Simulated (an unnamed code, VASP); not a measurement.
One calculation of Sn, two programs

```xyz
4
Lattice="4.6904 0.0000 0.0000 -2.3452 4.0620 0.0000 0.0000 0.0000 7.7146" Properties=species:S:1:pos:R:3 pbc="T T T"
Sn    0.0000    2.7080    3.3738
Sn    2.3452    1.3540    7.2311
Sn    2.3452    1.3540    4.3408
Sn    0.0000    2.7080    0.4835
```

Alike in both runs: functional PBE; k mesh 12 × 12 × 6; occupations gaussian, width 0.1 eV; no spin polarisation.

The unnamed code relaxed the structure, and its values are those at the end. VASP's run is a single point on that final structure, the one shown.

```csv
,VASP,unnamed code
version,VASP 6.6.1,unnamed code
potentials or method,"VASP PAW PBE potentials, release 64 (Sn_d)","scalar-relativistic, plane waves, PAW"
plane-wave cutoff (eV),520,420
valence electrons in the cell,56,56
```

```tsv
	VASP	unnamed code	unnamed code less VASP
gap on the k mesh at the Fermi level (eV)	none	none	-
pressure (GPa)	0.0	0.0	+0.04
```

A gap of «none» marks a metal or a gap that the smearing closes.
